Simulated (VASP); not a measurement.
# NbAlF3 (Pm-3m) in VASP: a series of runs

NbAlF3 is run at these levels: PBE; tasks: relaxation of cell and atoms.

Program: VASP 6.6.1. These are calculated values, not measurements. Logs are shortened: lines on timing, memory, paths and dates and some standing lists are left out, and cuts for length are marked.

## Step 1: The cell of the first run

Symmetry: Pm-3m, No. 221, cubic system. The conventional cell has a = 3.990 Å, b = 3.990 Å, c = 3.990 Å, α = 90.00°, β = 90.00°, γ = 90.00°. Al (site symmetry m-3m) has 12 F at 2.82 Å and 8 Nb at 3.46 Å within 3.7 Å. Within 2.6 Å of Nb (site symmetry m-3m) lie 6 F at 2.00 Å. F (site symmetry 4/mmm) has 2 Nb at 2.00 Å within 2.6 Å.

## Step 2: Relaxation of cell and atoms, PBE

Input file INCAR:

```
SYSTEM = NbAlF3
ALGO = Normal ; EDIFF = 1E-7
EDIFFG = -0.08 ; ENCUT = 600
GGA = PE ; GGA_COMPAT = .FALSE.
IBRION = 2 ; ISIF = 3
ISMEAR = 0 ; LASPH = .TRUE.
LCHARG = .FALSE. ; LREAL = .FALSE.
LWAVE = .FALSE. ; NELM = 120
NELMIN = 4 ; NSW = 36
PREC = Accurate ; SIGMA = 0.2
```

Input file KPOINTS:

```
k-points
0
G
  4 4 4
  0 0 0
```

Input file POSCAR:

```
NbAlF3
1.0
    3.9900000000      0.0000000000      0.0000000000
    0.0000000000      3.9900000000      0.0000000000
    0.0000000000      0.0000000000      3.9900000000
Al Nb F
1 1 3
Direct
    0.5000000000      0.5000000000      0.5000000000
    0.0000000000      0.0000000000      0.0000000000
    0.5000000000      0.0000000000      0.0000000000
    0.0000000000      0.5000000000      0.0000000000
    0.0000000000      0.0000000000      0.5000000000
```

Potentials or basis: VASP PAW PBE potentials, release 64 (Al, Nb_sv, F).

Run with:

```console
cat potpaw_PBE.64/Al/POTCAR potpaw_PBE.64/Nb_sv/POTCAR potpaw_PBE.64/F/POTCAR > POTCAR
mpirun -np 1 vasp_std > vasp.out
```

OUTCAR:

```text
SYSTEM = NbAlF3
   EDIFF = 1E-7
   EDIFFG = -0.08
   ENCUT = 600
   GGA = PE
   IBRION = 2
   ISIF = 3
   ISMEAR = 0
   LASPH = .TRUE.
   LREAL = .FALSE.
   NELM = 120
   NELMIN = 4
   NSW = 36
   PREC = Accurate

 ion  position               nearest neighbor table
   1  0.500  0.500  0.500-
   2  0.000  0.000  0.000-   3 2.00   4 2.00   5 2.00   5 2.00   4 2.00   3 2.00
   3  0.500  0.000  0.000-   2 2.00   2 2.00
   4  0.000  0.500  0.000-   2 2.00   2 2.00
   5  0.000  0.000  0.500-   2 2.00   2 2.00

  LATTYP: Found a simple cubic cell.
 ALAT       =     3.9900000000

  Lattice vectors:

 A1 = (   3.9900000000,   0.0000000000,   0.0000000000)
 A2 = (   0.0000000000,   3.9900000000,   0.0000000000)
 A3 = (   0.0000000000,   0.0000000000,   3.9900000000)

Analysis of symmetry for initial positions (statically):
=====================================================================
 Subroutine PRICEL returns:
 Original cell was already a primitive cell.

 Routine SETGRP: Setting up the symmetry group for a
 simple cubic supercell.

 Subroutine GETGRP returns: Found 48 space group operations
 (whereof 48 operations were pure point group operations)
 out of a pool of 48 trial point group operations.

The static configuration has the point symmetry O_h .

Analysis of symmetry for dynamics (positions and initial velocities):
=====================================================================
 Subroutine PRICEL returns:
 Original cell was already a primitive cell.

 Routine SETGRP: Setting up the symmetry group for a
 simple cubic supercell.

 Subroutine GETGRP returns: Found 48 space group operations
 (whereof 48 operations were pure point group operations)
 out of a pool of 48 trial point group operations.

The dynamic configuration has the point symmetry O_h .

 Subroutine INISYM returns: Found 48 space group operations
 (whereof 48 operations are pure point group operations),
 and found     1 'primitive' translations

----------------------------------------------------------------------------------------

                                     Primitive cell

  volume of cell :      63.5212

  direct lattice vectors                    reciprocal lattice vectors
     3.990000000  0.000000000  0.000000000     0.250626566  0.000000000  0.000000000
     0.000000000  3.990000000  0.000000000     0.000000000  0.250626566  0.000000000
     0.000000000  0.000000000  3.990000000     0.000000000  0.000000000  0.250626566

  length of vectors
     3.990000000  3.990000000  3.990000000     0.250626566  0.250626566  0.250626566

  position of ions in fractional coordinates (direct lattice)
     0.500000000  0.500000000  0.500000000
     0.000000000  0.000000000  0.000000000
     0.500000000  0.000000000  0.000000000
     0.000000000  0.500000000  0.000000000
     0.000000000  0.000000000  0.500000000

  ion indices of the primitive-cell ions
   primitive index   ion index
                 1           1
                 2           2
                 3           3
                 4           4
                 5           5

----------------------------------------------------------------------------------------

 KPOINTS: k-points

Automatic generation of k-mesh.
 Grid dimensions read from file:
 generate k-points for:    4    4    4

 Generating k-lattice:

  Cartesian coordinates                     Fractional coordinates (reciprocal lattice)
     0.062656642  0.000000000  0.000000000     0.250000000  0.000000000  0.000000000
     0.000000000  0.062656642  0.000000000     0.000000000  0.250000000  0.000000000
     0.000000000  0.000000000  0.062656642     0.000000000  0.000000000  0.250000000

  Length of vectors
     0.062656642  0.062656642  0.062656642

  Shift w.r.t. Gamma in fractional coordinates (k-lattice)
     0.000000000  0.000000000  0.000000000

 Subroutine IBZKPT returns following result:
 ===========================================

 Found     10 irreducible k-points:

 Following reciprocal coordinates:
            Coordinates               Weight
  0.000000  0.000000  0.000000      1.000000
  0.250000  0.000000  0.000000      6.000000
  0.500000  0.000000  0.000000      3.000000
  0.250000  0.250000  0.000000     12.000000
  0.500000  0.250000  0.000000     12.000000
  0.500000  0.500000  0.000000      3.000000
  0.250000  0.250000  0.250000      8.000000
  0.500000  0.250000  0.250000     12.000000
  0.500000  0.500000  0.250000      6.000000
  0.500000  0.500000  0.500000      1.000000
   k-points           NKPTS =     10   k-points in BZ     NKDIM =     10   number of bands    NBANDS=     22
   number of dos      NEDOS =    301   number of ions     NIONS =      5
   total plane-waves  NPLWV =  32768
   dimension x,y,z NGX =    32 NGY =   32 NGZ =   32
   dimension x,y,z NGXF=    64 NGYF=   64 NGZF=   64
   ions per type =               1   1   3
   NGX,Y,Z   is equivalent  to a cutoff of  13.33, 13.33, 13.33 a.u.
   NGXF,Y,Z  is equivalent  to a cutoff of  26.67, 26.67, 26.67 a.u.
 SYSTEM =  NbAlF3
   PREC   = accura    normal or accurate (medium, high low for compatibility)
   ISTART =      0    job   : 0-new  1-cont  2-samecut
   ICHARG =      2    charge: 1-file 2-atom 10-const
   ISPIN  =      1    spin polarized calculation?
   LNONCOLLINEAR =      F non collinear calculations
   LSORBIT =      F    spin-orbit coupling
   LASPH  =      T    aspherical Exc in radial PAW
   ENCUT  =  600.0 eV  44.10 Ry    6.64 a.u.   7.97  7.97  7.97*2*pi/ulx,y,z
   NELM   =    120;   NELMIN=  4; NELMDL= -5     # of ELM steps
   EDIFF  = 0.1E-06   stopping-criterion for ELM
   LREAL  =      F    real-space projection
   EDIFFG = -.8E-01   stopping-criterion for IOM
   NSW    =     36    number of steps for IOM
   IBRION =      2    ionic relax: 0-MD 1-quasi-New 2-CG
   NFREE  =      1    steps in history (QN), initial steepest desc. (CG)
   ISIF   =      3    stress and relaxation
   ISYM   =      2    0-nonsym 1-usesym 2-fastsym
   POTIM  = 0.5000    time-step for ionic-motion
   TEBEG  =    0.0;   TEEND  =   0.0 temperature during run
   PSTRESS=    0.0 pullay stress
   NELECT =      37.0000    total number of electrons
   NUPDOWN=      -1.0000    fix difference up-down
   EMIN   =  10.00;   EMAX   =-10.00  energy-range for DOS
   EFERMI =   0.00;   METHOD = LEGACY
   ISMEAR =     0;   SIGMA  =   0.20  broadening in eV -4-tet -1-fermi 0-gaus
   EFERMI_NEDOS =   21; number of points for ismear=-14 and -15
   IALGO  =     38    algorithm
   IMIX   =      4    mixing-type and parameters
     AMIX     =   0.40;   BMIX     =  1.00
     AMIX_MAG =   1.60;   BMIX_MAG =  1.00
  volume/ion in A,a.u.               =      12.70        85.73
  Fermi-wavevector in a.u.,A,eV,Ry     =   1.367212  2.583656 25.432942  1.869268
  Thomas-Fermi vector in A             =   2.493284
   LORBIT       =      0    0 simple, 1 ext, 2 COOP (PROOUT), +10 PAW based schemes
   GGA     = PE    functional components
   LHFCALC =     F    Hartree Fock is set to
   AEXX    =    0.0000 exact exchange contribution
   IVDW    =     0    specifies the selected vdW correction
   LEPSILON=     F    determine dielectric tensor
   LRPA    =     F    only Hartree local field effects (RPA)
 conjugate gradient relaxation of ions
 non-spin polarized calculation
 Gauss-broadening in eV      SIGMA  =   0.20
  energy-cutoff  :      600.00
  volume of cell :       63.52
 maximum number of plane-waves:      2176
 NGX is ok and might be reduce to    32

--------------------------------------- Ionic step        1  -------------------------------------------

 number of electron      37.0000017 magnetization

 Free energy of the ion-electron system (eV)
  ---------------------------------------------------
  ext. energy  EPLUGINS =         0.00000000
  ---------------------------------------------------
  free energy    TOTEN  =       -25.63509990 eV

  energy without entropy =      -25.57734080  energy(sigma->0) =      -25.60622035

 E-fermi :   8.4060     XC(G=0): -10.7148

 val. band max:        8.2845634745   @ k =   0.2500   0.2500   0.0000
 cond. band min:       8.4892295626   @ k =   0.5000   0.0000   0.0000
 fundamental gap:      0.2046660881
 Fermi energy:         8.4059997817

 k-point     1 :       0.0000    0.0000    0.0000
  band No.  band energies     occupation
      1     -48.1330      2.00000
      2     -24.4587      2.00000
      3     -24.4587      2.00000
      4     -24.4587      2.00000
      5     -19.3806      2.00000
      6     -19.1904      2.00000
[... 14 lines left out ...]
     21      10.3756      0.00000
     22      10.3756      0.00000
[... 541 lines left out ...]
 POSITION                                       TOTAL-FORCE (eV/Angst)
 -----------------------------------------------------------------------------------
      2.21638      2.21638      2.21638         0.000000      0.000000      0.000000
      0.00000      0.00000      0.00000        -0.000000      0.000000      0.000000
      2.21638     -0.00000      0.00000        -0.000000      0.000000      0.000000
      0.00000      2.21638      0.00000         0.000000      0.000000      0.000000
      0.00000      0.00000      2.21638        -0.000000      0.000000      0.000000
 -----------------------------------------------------------------------------------
    total drift:                                0.000000      0.000000     -0.000000

  FREE ENERGIE OF THE ION-ELECTRON SYSTEM (eV)
  ---------------------------------------------------
  free  energy   TOTEN  =       -26.5282208961 eV

  energy  without entropy=      -26.3808428967  energy(sigma->0) =      -26.45453190

--------------------------------------- Ionic step        3  -------------------------------------------

 number of electron      36.9999956 magnetization

 Free energy of the ion-electron system (eV)
  ---------------------------------------------------
  ext. energy  EPLUGINS =         0.00000000
  ---------------------------------------------------
  free energy    TOTEN  =       -26.74063709 eV

  energy without entropy =      -26.62753011  energy(sigma->0) =      -26.68408360

 E-fermi :   5.9855     XC(G=0):  -9.7070

 val. band max:        5.8833240749   @ k =   0.2500   0.2500   0.0000
 cond. band min:       6.0229325089   @ k =   0.5000   0.0000   0.0000
 fundamental gap:      0.1396084340
 Fermi energy:         5.9854579491

 k-point     1 :       0.0000    0.0000    0.0000
  band No.  band energies     occupation
      1     -50.5585      2.00000
      2     -26.6850      2.00000
      3     -26.6850      2.00000
      4     -26.6850      2.00000
      5     -20.3074      2.00000
      6     -20.1224      2.00000
[... 14 lines left out ...]
     21       7.2427      0.00000
     22       7.2427      0.00000
[... 236 lines left out ...]
 VOLUME and BASIS-vectors are now :
 -----------------------------------------------------------------------------
  energy-cutoff  :      600.00
  volume of cell :       78.22
      direct lattice vectors                 reciprocal lattice vectors
     4.276634110 -0.000000000  0.000000000     0.233828748 -0.000000000  0.000000000
     0.000000000  4.276634110  0.000000000     0.000000000  0.233828748  0.000000000
     0.000000000  0.000000000  4.276634110    -0.000000000  0.000000000  0.233828748

 POSITION                                       TOTAL-FORCE (eV/Angst)
 -----------------------------------------------------------------------------------
      2.13832      2.13832      2.13832         0.000000      0.000000      0.000000
      0.00000      0.00000      0.00000        -0.000000      0.000000      0.000000
      2.13832     -0.00000      0.00000        -0.000000      0.000000      0.000000
      0.00000      2.13832      0.00000         0.000000      0.000000      0.000000
      0.00000      0.00000      2.13832        -0.000000      0.000000      0.000000
 -----------------------------------------------------------------------------------
    total drift:                                0.000000      0.000000     -0.000000

  FREE ENERGIE OF THE ION-ELECTRON SYSTEM (eV)
  ---------------------------------------------------
  free  energy   TOTEN  =       -26.7406370862 eV

  energy  without entropy=      -26.6275301056  energy(sigma->0) =      -26.68408360

 reached required accuracy - stopping structural energy minimisation
```

Wall time 81 s (1 thread of Intel Xeon 8481C, shared host); peak memory 0.19 GiB.

Results:

- Free energy: -26.7406 eV
- Relaxed volume: 15.64 Å³/atom
- Relaxed cell: a = 4.277 Å, b = 4.277 Å, c = 4.277 Å, α = 90.00°, β = 90.00°, γ = 90.00°
- Space group after relaxing (to 0.1 Å): Pm-3m (No. 221)
- Energy gained by relaxing: 221.1 meV/atom
- Ionic steps: 3
- Pressure after relaxing: 0.2 GPa
- Band gap on the k mesh: zero (an odd number of electrons rules out a gap without spin polarisation)

Step by step:
```tsv
step	energy change (eV)	largest force (eV/Å)	pressure (GPa)	volume (Å³)
1	0.0000	0.0000	29.01	63.52
2	-0.8931	0.0000	-7.18	87.10
3	-1.1055	0.0000	0.22	78.22
```

Final structure:
```cif
data_structure
_symmetry_space_group_name_H-M 'P 1'
_symmetry_Int_Tables_number 1
_cell_length_a 4.2766
_cell_length_b 4.2766
_cell_length_c 4.2766
_cell_angle_alpha 90.000
_cell_angle_beta 90.000
_cell_angle_gamma 90.000
_cell_volume 78.22
loop_
_atom_site_label
_atom_site_type_symbol
_atom_site_fract_x
_atom_site_fract_y
_atom_site_fract_z
_atom_site_occupancy
Al1 Al 0.50000 0.50000 0.50000 1
Nb1 Nb 0.00000 0.00000 0.00000 1
F1 F 0.50000 0.00000 0.00000 1
F2 F 0.00000 0.50000 0.00000 1
F3 F 0.00000 0.00000 0.50000 1
```

Caveat: the k points lie up to 0.37 Å⁻¹ apart in the final cell, too coarse for converged energies and pressures of a metal; the volume moved by over 15 % at a fixed basis, so the end points are rough; an odd number of electrons without spin polarisation forces a metal; a magnetic or distorted state may lie lower.

## Step 3: Relaxation of cell and atoms, PBE

This run uses another cell than the first one, of 11.70 Å³/atom.

Input file INCAR:

```
SYSTEM = NbAlF3
PREC = Accurate
ENCUT = 600
EDIFF = 1E-7
ISMEAR = 0
SIGMA = 0.2
LREAL = .FALSE.
LASPH = .TRUE.
NELM = 120
ALGO = Normal
ISIF = 3
LWAVE = .FALSE.
LCHARG = .FALSE.
GGA = PE
IBRION = 2
NSW = 36
EDIFFG = -0.08
GGA_COMPAT = .FALSE.
NELMIN = 4
```

Input file KPOINTS:

```
Automatic mesh
0
G
  4 4 4
  0 0 0
```

Input file POSCAR:

```
NbAlF3
1.0
    3.8822015800      0.0000000000      0.0000000000
    0.0000000000      3.8822015800      0.0000000000
    0.0000000000      0.0000000000      3.8822015800
Al Nb F
1 1 3
Direct
    0.0000000000      0.0000000000      0.0000000000
    0.5000000000      0.5000000000      0.5000000000
    0.5000000000      0.0000000000      0.0000000000
    0.0000000000      0.5000000000      0.0000000000
    0.0000000000      0.0000000000      0.5000000000
```

Potentials or basis: VASP PAW PBE potentials, release 64 (Al, Nb_sv, F).

Run with:

```console
cat potpaw_PBE.64/Al/POTCAR potpaw_PBE.64/Nb_sv/POTCAR potpaw_PBE.64/F/POTCAR > POTCAR
mpirun -np 1 vasp_std > vasp.out
```

It took 26 s on 1 thread of Intel Xeon 8481C, shared host; peak memory 0.19 GiB.

It converged, with:

- Free energy: -24.4503 eV
- Relaxed volume: 13.39 Å³/atom
- Relaxed cell: a = 4.060 Å, b = 4.060 Å, c = 4.060 Å, α = 90.00°, β = 90.00°, γ = 90.00°
- Space group after relaxing (to 0.1 Å): Pm-3m (No. 221)
- Energy gained by relaxing: 56.4 meV/atom
- Ionic steps: 2
- Pressure after relaxing: -0.7 GPa
- Band gap on the k mesh: zero (an odd number of electrons rules out a gap without spin polarisation)

The path:
| step | energy change (eV) | largest force (eV/Å) | pressure (GPa) | volume (Å³) |
| --- | --- | --- | --- | --- |
| 1 | 0.0000 | 0.0000 | 13.03 | 58.51 |
| 2 | -0.2819 | 0.0000 | -0.74 | 66.95 |

Final structure:
```xyz
5
Lattice="4.0605 0.0000 0.0000 0.0000 4.0605 0.0000 0.0000 0.0000 4.0605" Properties=species:S:1:pos:R:3 pbc="T T T"
Al    0.0000    0.0000    0.0000
Nb    2.0302    2.0302    2.0302
F     2.0302    0.0000    0.0000
F     0.0000    2.0302    0.0000
F     0.0000    0.0000    2.0302
```

Levels at points of the mesh, in eV from the Fermi level:
```csv
k point,band 16,band 17,band 18,band 19,band 20,band 21,band 22
"(0.00, 0.00, 0.00)",-7.40,-3.09,-1.06,-1.06,0.07,0.07,0.07
"(0.50, 0.00, 0.00)",-7.53,-0.45,-0.32,-0.07,0.24,0.61,0.61
"(0.50, 0.50, 0.00)",-6.92,-0.33,0.09,0.59,0.59,1.00,2.82
"(0.50, 0.50, 0.50)",-6.88,-0.72,-0.72,-0.72,0.85,0.85,2.58
```

Caveat: the k points lie up to 0.39 Å⁻¹ apart in the final cell, too coarse for converged energies and pressures of a metal; the highest band is partly filled, so the run has too few bands; an odd number of electrons without spin polarisation forces a metal; a magnetic or distorted state may lie lower.

The gap in the log of VASP goes by the Fermi energy; the results here count the filled bands.